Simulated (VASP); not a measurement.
Li16Nb16CuO48 (a cell with a defect), 81 atoms in the cell. The cell holds a defect, 81 atoms: a = 11.101 Å, b = 11.101 Å, c = 11.101 Å, α = 55.75°, β = 55.75°, γ = 55.75°. 

```yaml
Program: VASP 6.6.1
Task: single point
Functional: PBE
Potentials_or_basis: VASP PAW PBE potentials, release 64 (Li_sv, Nb_sv, O, Cu)
Cutoff: 520 eV
k_mesh: 1 × 1 × 1
Occupations: fermi-dirac, width 0.01 eV
Spin: no spin polarisation
Dipole_correction: no
Charge: 1
Further_INCAR_settings: LREAL = Auto; ALGO = Normal; EDIFF = 1e-06; NBANDS = 324; NELECT = 554.0
```

Potentials or basis: VASP PAW PBE potentials, release 64 (Li_sv, Nb_sv, O, Cu).

Launch:

```bash
$ cat potpaw_PBE.64/Li_sv/POTCAR potpaw_PBE.64/Nb_sv/POTCAR potpaw_PBE.64/O/POTCAR potpaw_PBE.64/Cu/POTCAR > POTCAR
$ mpirun -np 1 vasp_gam > vasp.out
```

Hardware: 1 thread of Intel(R) Xeon(R) Platinum 8375C CPU @ 2.90GHz (Ice Lake), with other jobs on the host.

Q: Estimate the wall time of this run.

A: Wall time 23 min on 1 thread of Intel(R) Xeon(R) Platinum 8375C CPU @ 2.90GHz (Ice Lake), on a shared host, peak memory 1.2 GiB. Counts: scf iterations 19, k points 1.
